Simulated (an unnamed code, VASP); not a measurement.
# Na2S: VASP beside the unnamed code

The input POSCAR:

```
Na2S
1.0
    0.0000000000      3.2554286216      3.2554286216
    3.2554286216      0.0000000000      3.2554286216
    3.2554286216      3.2554286216      0.0000000000
Na S
2 1
Direct
    0.2500000000      0.2500000000      0.2500000000
    0.7500000000      0.7500000000      0.7500000000
    0.0000000000      0.0000000000      0.0000000000
```

INCAR.step1

```
SYSTEM = Na2S
  PREC = Accurate
  ENCUT = 400
  EDIFF = 1E-5
  ISMEAR = 0
  SIGMA = 0.01
  LREAL = .False.
  LASPH = .True.
  NELM = 120
  ALGO = Normal
  ISIF = 2
  LWAVE = .True.
  LCHARG = .False.
  NBANDS = 17
  GGA = PE
  GGA_COMPAT = .False.
```

INCAR.step2

```
SYSTEM = Na2S
  PREC = Accurate
  ENCUT = 400
  EDIFF = 1E-6
  ISMEAR = 0
  SIGMA = 0.01
  LREAL = .False.
  LASPH = .True.
  NELM = 120
  ALGO = Normal
  ISIF = 2
  LWAVE = .False.
  LCHARG = .False.
  GGA = PE
  LHFCALC = .True.
  HFSCREEN = 0.2079
  PRECFOCK = Normal
  NBANDS = 17
  ISTART = 1
  GGA_COMPAT = .False.
```

File KPOINTS:

```
Automatic mesh
0
Gamma
  6 6 6
  0 0 0
```

Input for the unnamed code:

```yaml
crystal:
  lattice:
    - [0.0, 3.2554286216, 3.2554286216]
    - [3.2554286216, 0.0, 3.2554286216]
    - [3.2554286216, 3.2554286216, 0.0]
  atoms:
    - { symbol: Na, position: [0.25, 0.25, 0.25] }
    - { symbol: Na, position: [0.75, 0.75, 0.75] }
    - { symbol: S, position: [0.0, 0.0, 0.0] }
kpoints:
  mp_grid: { grid: [6, 6, 6] }
  band_path:
    path:
      - [0.0, 0.0, 0.0]
      - [0.5, 0.0, 0.5]
      - [0.625, 0.25, 0.625]
      - [0.375, 0.375, 0.75]
      - [0.5, 0.5, 0.5]
      - [0.5, 0.25, 0.75]
    npoints: 1
hamiltonian:
  xc: hse06
scf:
  occupations: { method: fixed }
  n_extra_bands: 4
output:
  forces: true
  stress: true
  eigenvalues: true
  write_density: true
  write_potential: true
  elf: true
  volumetric_format: npy
```

Alike in both runs: task single point; functional HSE06; k mesh 6 × 6 × 6; no spin polarisation.

|  | VASP | unnamed code |
| --- | --- | --- |
| version | VASP 6.6.1 | unnamed code |
| potentials or method | VASP PAW PBE potentials, release 64 (Na_pv, S) | plane waves, PAW |
| plane-wave cutoff (eV) | 400 | 420 |
| occupations | gaussian, width 0.01 eV | fixed |
| valence electrons in the cell | 20 | 24 |

```tsv
	VASP	unnamed code	unnamed code less VASP
gap on the k mesh at the Fermi level (eV)	3.52	3.53	+0.010
pressure (GPa)	0.0	0.2	+0.16
```

VASP's potentials hold 20 valence electrons a cell and the unnamed code's 24, so a difference there can come from the potentials and not from the codes. The unnamed code's warnings: stress exchange threshold loose, stress scf threshold loose.

Cost of the runs:

|  | VASP | unnamed code |
| --- | --- | --- |
| wall time | not given | 49 s |
| run on | 1 core | 2 threads |
| processor | Intel Xeon 8259CL | not recorded |
| launch command | `mpirun -np 1 vasp_std > vasp.out` | `dft run input.yaml --threads 2 --pin off --max-ram 2211MiB --backend cpu --events-out ev --progress --plain --runs-dir out` |

Each time is that of a single run on a host shared with other jobs, which can slow it. A time includes anything else that the run computed. The unnamed code was a development build.
